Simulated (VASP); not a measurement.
# GeSe (Pnma) in VASP: single point with PBE

Aim: the single point of GeSe with PBE.

All numbers are computed with VASP 6.6.1; they aren't measurements. Logs are shortened: lines on timing, memory, paths and dates and some standing lists are left out, and cuts for length are marked.

## Step 1: The cell of the first run

Symmetry: Pnma, No. 62, orthorhombic system. Conventional cell: a = 10.850 Å, b = 3.872 Å, c = 4.298 Å, α = 90.00°, β = 90.00°, γ = 90.00°. Within 3.4 Å of Ge (site symmetry m) lie 6 Se at 2.57 to 3.34 Å and 2 Ge at 3.40 Å. Within 3.4 Å of Se (site symmetry m) lie 6 Ge at 2.57 to 3.34 Å.

## Step 2: Single point, PBE

Input file INCAR:

```
SYSTEM = GeSe
PREC = Accurate
ENCUT = 500
EDIFF = 1E-6
ISMEAR = -1
SIGMA = 0.01
LREAL = .FALSE.
LASPH = .TRUE.
NELM = 120
ALGO = Normal
ISIF = 2
LWAVE = .FALSE.
LCHARG = .FALSE.
GGA = PE
NBANDS = 50
GGA_COMPAT = .FALSE.
```

Input file KPOINTS:

```
regular mesh
0
G
  2 6 6
  0 0 0
```

Input file POSCAR:

```
GeSe
1.0
   10.8495470196      0.0000000000      0.0000000000
    0.0000000000      3.8717385371      0.0000000000
    0.0000000000      0.0000000000      4.2977514011
Ge Se
4 4
Direct
    0.1217711474      0.7500000000      0.8948947664
    0.6217711474      0.7500000000      0.6051052336
    0.3782288526      0.2500000000      0.3948947664
    0.8782288526      0.2500000000      0.1051052336
    0.8556105001      0.7500000000      0.5037652895
    0.3556105001      0.7500000000     -0.0037652895
    0.6443894999      0.2500000000      1.0037652895
    0.1443894999      0.2500000000      0.4962347105
```

Potentials or basis: VASP PAW PBE potentials, release 64 (Ge_d, Se).

Launch:

```console
$ cat potpaw_PBE.64/Ge_d/POTCAR potpaw_PBE.64/Se/POTCAR > POTCAR
$ mpirun -np 1 vasp_std > vasp.out
```

OUTCAR:

```text
SYSTEM = GeSe
   PREC = Accurate
   ENCUT = 500
   EDIFF = 1E-6
   ISMEAR = -1
   LREAL = .FALSE.
   LASPH = .TRUE.
   NELM = 120
   ISIF = 2
   GGA = PE

 ion  position               nearest neighbor table
   1  0.122  0.750  0.895-   6 2.57   8 2.60   8 2.60
   2  0.622  0.750  0.605-   5 2.57   7 2.60   7 2.60
   3  0.378  0.250  0.395-   8 2.57   6 2.60   6 2.60
   4  0.878  0.250  0.105-   7 2.57   5 2.60   5 2.60
   5  0.856  0.750  0.504-   2 2.57   4 2.60   4 2.60
   6  0.356  0.750  0.996-   1 2.57   3 2.60   3 2.60
   7  0.644  0.250  0.004-   4 2.57   2 2.60   2 2.60
   8  0.144  0.250  0.496-   3 2.57   1 2.60   1 2.60

  LATTYP: Found a simple orthorhombic cell.
 ALAT       =     3.8717385371
 B/A-ratio  =     1.1100314135
 C/A-ratio  =     2.8022416585

  Lattice vectors:

 A1 = (   0.0000000000,   3.8717385371,   0.0000000000)
 A2 = (   0.0000000000,   0.0000000000,   4.2977514011)
 A3 = (  10.8495470196,   0.0000000000,   0.0000000000)

Analysis of symmetry for initial positions (statically):
=====================================================================
 Subroutine PRICEL returns:
 Original cell was already a primitive cell.

 Routine SETGRP: Setting up the symmetry group for a
 simple orthorhombic supercell.

 Subroutine GETGRP returns: Found  8 space group operations
 (whereof  2 operations were pure point group operations)
 out of a pool of  8 trial point group operations.

The static configuration has the point symmetry S_2 .
 The point group associated with its full space group is D_2h.

Analysis of symmetry for dynamics (positions and initial velocities):
=====================================================================
 Subroutine PRICEL returns:
 Original cell was already a primitive cell.

 Routine SETGRP: Setting up the symmetry group for a
 simple orthorhombic supercell.

 Subroutine GETGRP returns: Found  8 space group operations
 (whereof  2 operations were pure point group operations)
 out of a pool of  8 trial point group operations.

The dynamic configuration has the point symmetry S_2 .
 The point group associated with its full space group is D_2h.

 Subroutine INISYM returns: Found  8 space group operations
 (whereof  2 operations are pure point group operations),
 and found     1 'primitive' translations

----------------------------------------------------------------------------------------

                                     Primitive cell

  volume of cell :     180.5340

  direct lattice vectors                    reciprocal lattice vectors
    10.849547020  0.000000000  0.000000000     0.092169747  0.000000000  0.000000000
     0.000000000  3.871738537  0.000000000     0.000000000  0.258281904  0.000000000
     0.000000000  0.000000000  4.297751401     0.000000000  0.000000000  0.232679815

  length of vectors
    10.849547020  3.871738537  4.297751401     0.092169747  0.258281904  0.232679815

  position of ions in fractional coordinates (direct lattice)
     0.121771147  0.750000000  0.894894766
     0.621771147  0.750000000  0.605105234
     0.378228853  0.250000000  0.394894766
     0.878228853  0.250000000  0.105105234
     0.855610500  0.750000000  0.503765290
     0.355610500  0.750000000  0.996234710
     0.644389500  0.250000000  0.003765290
     0.144389500  0.250000000  0.496234710

  ion indices of the primitive-cell ions
   primitive index   ion index
                 1           1
                 2           2
                 3           3
                 4           4
                 5           5
                 6           6
                 7           7
                 8           8

----------------------------------------------------------------------------------------

 KPOINTS: regular mesh

Automatic generation of k-mesh.
 Grid dimensions read from file:
 generate k-points for:    2    6    6

 Generating k-lattice:

  Cartesian coordinates                     Fractional coordinates (reciprocal lattice)
     0.046084873  0.000000000  0.000000000     0.500000000  0.000000000  0.000000000
     0.000000000  0.043046984  0.000000000     0.000000000  0.166666667  0.000000000
     0.000000000  0.000000000  0.038779969     0.000000000  0.000000000  0.166666667

  Length of vectors
     0.046084873  0.043046984  0.038779969

  Shift w.r.t. Gamma in fractional coordinates (k-lattice)
     0.000000000  0.000000000  0.000000000

 Subroutine IBZKPT returns following result:
 ===========================================

 Found     32 irreducible k-points:

 Following reciprocal coordinates:
            Coordinates               Weight
  0.000000  0.000000  0.000000      1.000000
  0.500000  0.000000  0.000000      1.000000
  0.000000  0.166667  0.000000      2.000000
  0.500000  0.166667  0.000000      2.000000
  0.000000  0.333333  0.000000      2.000000
  0.500000  0.333333  0.000000      2.000000
[... 16 lines left out ...]
  0.000000  0.500000  0.333333      2.000000
  0.500000  0.500000  0.333333      2.000000
 [... further k-points ...]
   k-points           NKPTS =     32   k-points in BZ     NKDIM =     32   number of bands    NBANDS=     50
   number of dos      NEDOS =    301   number of ions     NIONS =      8
   total plane-waves  NPLWV =  71680
   dimension x,y,z NGX =    80 NGY =   28 NGZ =   32
   dimension x,y,z NGXF=   160 NGYF=   56 NGZF=   64
   ions per type =               4   4
   NGX,Y,Z   is equivalent  to a cutoff of  12.26, 12.02, 12.38 a.u.
   NGXF,Y,Z  is equivalent  to a cutoff of  24.52, 24.05, 24.76 a.u.
 SYSTEM =  GeSe
   PREC   = accura    normal or accurate (medium, high low for compatibility)
   ISTART =      0    job   : 0-new  1-cont  2-samecut
   ICHARG =      2    charge: 1-file 2-atom 10-const
   ISPIN  =      1    spin polarized calculation?
   LNONCOLLINEAR =      F non collinear calculations
   LSORBIT =      F    spin-orbit coupling
   LASPH  =      T    aspherical Exc in radial PAW
   ENCUT  =  500.0 eV  36.75 Ry    6.06 a.u.  19.78  7.06  7.84*2*pi/ulx,y,z
   NELM   =    120;   NELMIN=  2; NELMDL= -5     # of ELM steps
   EDIFF  = 0.1E-05   stopping-criterion for ELM
   LREAL  =      F    real-space projection
   EDIFFG = 0.1E-04   stopping-criterion for IOM
   NSW    =      0    number of steps for IOM
   IBRION =     -1    ionic relax: 0-MD 1-quasi-New 2-CG
   NFREE  =      0    steps in history (QN), initial steepest desc. (CG)
   ISIF   =      2    stress and relaxation
   ISYM   =      2    0-nonsym 1-usesym 2-fastsym
   POTIM  = 0.5000    time-step for ionic-motion
   TEBEG  =    0.0;   TEEND  =   0.0 temperature during run
   PSTRESS=    0.0 pullay stress
   NELECT =      80.0000    total number of electrons
   NUPDOWN=      -1.0000    fix difference up-down
   EMIN   =  10.00;   EMAX   =-10.00  energy-range for DOS
   EFERMI =   0.00;   METHOD = LEGACY
   ISMEAR =    -1;   SIGMA  =   0.01  broadening in eV -4-tet -1-fermi 0-gaus
   EFERMI_NEDOS =   21; number of points for ismear=-14 and -15
   IALGO  =     38    algorithm
   IMIX   =      4    mixing-type and parameters
     AMIX     =   0.40;   BMIX     =  1.00
     AMIX_MAG =   1.60;   BMIX_MAG =  1.00
  volume/ion in A,a.u.               =      22.57       152.29
  Fermi-wavevector in a.u.,A,eV,Ry     =   1.248107  2.358580 21.194766  1.557771
  Thomas-Fermi vector in A             =   2.382209
   LORBIT       =      0    0 simple, 1 ext, 2 COOP (PROOUT), +10 PAW based schemes
   GGA     = PE    functional components
   LHFCALC =     F    Hartree Fock is set to
   AEXX    =    0.0000 exact exchange contribution
   IVDW    =     0    specifies the selected vdW correction
   LEPSILON=     F    determine dielectric tensor
   LRPA    =     F    only Hartree local field effects (RPA)
 non-spin polarized calculation
  energy-cutoff  :      500.00
  volume of cell :      180.53
 maximum number of plane-waves:      4616
 NGX is ok and might be reduce to    80

 number of electron      80.0000070 magnetization

 Free energy of the ion-electron system (eV)
  ---------------------------------------------------
  ext. energy  EPLUGINS =         0.00000000
  ---------------------------------------------------
  free energy    TOTEN  =       -33.74571287 eV

  energy without entropy =      -33.74571287  energy(sigma->0) =      -33.74571287

 E-fermi :   4.8595     XC(G=0): -10.0347

 val. band max:        4.6095608878   @ k =   0.0000   0.0000   0.3333
 cond. band min:       5.0986283045   @ k =   0.0000   0.0000   0.0000
 fundamental gap:      0.4890674167
 Fermi energy:         4.8594878687

 k-point     1 :       0.0000    0.0000    0.0000
  band No.  band energies     occupation
      1     -20.0550      2.00000
      2     -20.0523      2.00000
      3     -20.0513      2.00000
      4     -20.0501      2.00000
      5     -20.0499      2.00000
      6     -20.0498      2.00000
[... 42 lines left out ...]
     49       9.4984      0.00000
     50       9.7645      0.00000

 k-point     2 :       0.5000    0.0000    0.0000
  band No.  band energies     occupation
      1     -20.0539      2.00000
      2     -20.0539      2.00000
      3     -20.0509      2.00000
      4     -20.0509      2.00000
      5     -20.0492      2.00000
      6     -20.0492      2.00000
[... 42 lines left out ...]
     49       9.7720      0.00000
     50       9.7745      0.00000

 k-point     3 :       0.0000    0.1667    0.0000
  band No.  band energies     occupation
      1     -20.0533      2.00000
      2     -20.0527      2.00000
      3     -20.0523      2.00000
      4     -20.0510      2.00000
      5     -20.0493      2.00000
      6     -20.0490      2.00000
[... 42 lines left out ...]
     49       8.6803      0.00000
     50       9.3406      0.00000

 k-point     4 :       0.5000    0.1667    0.0000
  band No.  band energies     occupation
      1     -20.0530      2.00000
      2     -20.0530      2.00000
      3     -20.0515      2.00000
      4     -20.0515      2.00000
      5     -20.0495      2.00000
      6     -20.0495      2.00000
[... 999 lines left out ...]
 k-point    23 :       0.0000    0.5000    0.3333
  band No.  band energies     occupation
      1     -20.0568      2.00000
      2     -20.0568      2.00000
      3     -20.0560      2.00000
      4     -20.0560      2.00000
      5     -20.0447      2.00000
      6     -20.0447      2.00000
[... 42 lines left out ...]
     49       9.4601      0.00000
     50       9.4601      0.00000

 k-point    24 :       0.5000    0.5000    0.3333
  band No.  band energies     occupation
      1     -20.0564      2.00000
      2     -20.0564      2.00000
      3     -20.0564      2.00000
      4     -20.0564      2.00000
      5     -20.0443      2.00000
      6     -20.0443      2.00000
[... 42 lines left out ...]
     49      10.4141      0.00000
     50      10.4141      0.00000

 [... further k-points ...]

------------------------ aborting loop because EDIFF is reached ----------------------------------------

  FORCE on cell =-STRESS in cart. coord.  units (eV):
  Direction    XX          YY          ZZ          XY          YZ          ZX
  --------------------------------------------------------------------------------------
  -------------------------------------------------------------------------------------
  Total        2.7545959      2.7488727      2.7102780      0.0000000      0.0000000      0.0000000
  in kB       24.4460990     24.3953077     24.0527927      0.0000000      0.0000000      0.0000000
  external PRESSURE =      24.2980665 kB  Pullay stress =       0.0000000 kB

 VOLUME and BASIS-vectors are now :
 -----------------------------------------------------------------------------
  energy-cutoff  :      500.00
  volume of cell :      180.53
      direct lattice vectors                 reciprocal lattice vectors
    10.849547020  0.000000000  0.000000000     0.092169747  0.000000000  0.000000000
     0.000000000  3.871738537  0.000000000     0.000000000  0.258281904  0.000000000
     0.000000000  0.000000000  4.297751401     0.000000000  0.000000000  0.232679815

 POSITION                                       TOTAL-FORCE (eV/Angst)
 -----------------------------------------------------------------------------------
      1.32116      2.90380      3.84604        -0.014427      0.000000      0.010836
      6.74594      2.90380      2.60059        -0.014427      0.000000     -0.010836
      4.10361      0.96793      1.69716         0.014427     -0.000000      0.010836
      9.52839      0.96793      0.45172         0.014427     -0.000000     -0.010836
      9.28299      2.90380      2.16506         0.010329     -0.000000      0.009078
      3.85821      2.90380      4.28157         0.010329     -0.000000     -0.009078
      6.99133      0.96793      0.01618        -0.010329      0.000000      0.009078
      1.56656      0.96793      2.13269        -0.010329     -0.000000     -0.009078
 -----------------------------------------------------------------------------------
    total drift:                                0.000000      0.000000     -0.000000

  FREE ENERGIE OF THE ION-ELECTRON SYSTEM (eV)
  ---------------------------------------------------
  free  energy   TOTEN  =       -33.7457128656 eV

  energy  without entropy=      -33.7457128656  energy(sigma->0) =      -33.74571287
```

It took 5 min on 1 thread of Oxide Virtual Turin-like, shared host; peak memory 0.33 GiB.

What came out:

```
Free energy            : -33.7457 eV
Pressure               : 2.4 GPa
Largest force          : 0.018 eV/Å
Band gap on the k mesh : 0.49 eV (least direct gap 0.80 eV)
```

Forces in eV/Å, atoms in the order of the input:
```
Ge  -0.014  0.000  0.011
Ge  -0.014  0.000 -0.011
Ge   0.014  0.000  0.011
Ge   0.014  0.000 -0.011
Se   0.010  0.000  0.009
Se   0.010  0.000 -0.009
Se  -0.010  0.000  0.009
Se  -0.010  0.000 -0.009
```

Levels at points of the mesh, in eV from the valence-band top:
```tsv
k point	band 37	band 38	band 39	band 40	band 41	band 42	band 43	band 44
(0.00, 0.00, 0.00)	-1.53	-1.28	-0.88	-0.31	0.49	2.71	2.71	2.72
(0.50, 0.00, 0.00)	-1.86	-1.86	-0.51	-0.51	2.35	2.35	2.39	2.39
(0.00, 0.50, 0.00)	-1.33	-1.33	-1.22	-1.22	1.07	1.07	1.15	1.15
(0.50, 0.50, 0.00)	-1.50	-1.50	-1.50	-1.50	1.44	1.44	1.44	1.44
(0.00, 0.00, 0.50)	-1.01	-1.01	-0.44	-0.44	1.15	1.15	1.81	1.81
(0.50, 0.00, 0.50)	-0.61	-0.61	-0.58	-0.58	1.18	1.18	1.88	1.88
(0.00, 0.50, 0.50)	-2.39	-2.39	-1.68	-1.68	2.80	2.80	3.26	3.26
(0.50, 0.50, 0.50)	-1.63	-1.63	-1.63	-1.63	2.46	2.46	2.46	2.46
```

A k mesh can miss the band edges.
